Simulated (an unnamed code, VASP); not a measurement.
Two plane-wave programs on Sc3W

```xyz
4
Lattice="0.0000 3.2129 3.2129 3.2129 0.0000 3.2129 3.2129 3.2129 0.0000" Properties=species:S:1:pos:R:3 pbc="T T T"
Sc    1.6065    1.6065    1.6065
Sc    4.8194    4.8194    4.8194
Sc    3.2129    3.2129    3.2129
W     0.0000    0.0000    0.0000
```

Change from the starting cell: species swapped into the LuAg3 type (Fm-3m, No. 225).

Alike in both runs: task relaxation of cell and atoms; functional PBE; k mesh 6 × 6 × 6; occupations gaussian, width 0.1 eV; no spin polarisation.

|  | VASP | unnamed code |
| --- | --- | --- |
| version | VASP 6.6.1 | unnamed code |
| potentials or method | VASP PAW PBE potentials, release 64 (Sc_sv, W_sv), cutoff 600 eV | scalar-relativistic, plane waves, PAW |
| valence electrons in the cell | 47 | 47 |

```tsv
	VASP	unnamed code	unnamed code less VASP
gap on the k mesh at the Fermi level, each at its own relaxed structure (eV)	none	none	-
relaxed volume (Å³/atom)	20.51	20.39	-0.117
relaxed cell length with the largest relative difference (Å)	4.877	4.868	-0.0093
```

A gap of «none» marks a metal or a gap that the smearing closes.

Spin-orbit coupling is off throughout. Noted on VASP's run: the volume moved by over 15 %.

Time and hardware:

- unnamed code: 18 s of wall time on 1 thread of an Arm Neoverse N1, started by `dft run input.yaml --threads 1 --pin off --max-ram 2560MiB --backend cpu --events-out ev --progress --plain --runs-dir out`.

Each time is that of a single run on a host shared with other jobs, which can slow it. The unnamed code's time covers its whole relaxation, of 5 steps. The unnamed code was a development build. These times show the scale of the cost.
